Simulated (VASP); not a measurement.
Wanted: the native input for a VASP 6.6.1 run.

| Quantity | Value |
| --- | --- |
| Task | single point |
| Functional | PBEsol |
| Potentials or basis | VASP PAW PBE potentials, release 64 (Ag) |
| Cutoff | 500 eV |
| k mesh | 16 × 16 × 16 |
| Occupations | fermi-dirac, width 0.1 eV |
| Spin | no spin polarisation |
| Dipole correction | no |
| Further INCAR settings | ALGO = Normal; EDIFF = 1e-06; NBANDS = 12 |

The structure of Ag lies in POSCAR:

```
Ag
1.0
    2.4712276875      0.0000000000      0.0000000000
    0.0000000000      2.4712276875      0.0000000000
    0.0000000000      0.0000000000      2.4712276875
Ag
1
Direct
    0.0000000000      0.0000000000      0.0000000000
```

This isn't the form of Ag at room conditions, which is fcc.

One way to write it, as run:

INCAR

```
SYSTEM = Ag
  PREC = Accurate
  ENCUT = 500
  EDIFF = 1E-6
  ISMEAR = -1
  SIGMA = 0.1
  LREAL = .False.
  LASPH = .True.
  NELM = 120
  ALGO = Normal
  ISIF = 2
  LWAVE = .False.
  LCHARG = .False.
  GGA = PS
  NBANDS = 12
  GGA_COMPAT = .False.
```

KPOINTS

```
regular mesh
0
Gamma
  16 16 16
  0 0 0
```

Potentials or basis: VASP PAW PBE potentials, release 64 (Ag).

Command:

```console
$ cat potpaw_PBE.64/Ag/POTCAR > POTCAR
$ mpirun -np 1 vasp_std > vasp.out
```

It gave:

* Pressure: 43.3 GPa
* Band gap on the k mesh: zero (an odd number of electrons rules out a gap without spin polarisation)

Caveat: the cell stands under pressure; the PAW data sets were made with another functional, which shifts forces and pressure a little.

Wall time 14 s on 1 thread of Intel Xeon 8259CL (shared host), peak memory 0.14 GiB.
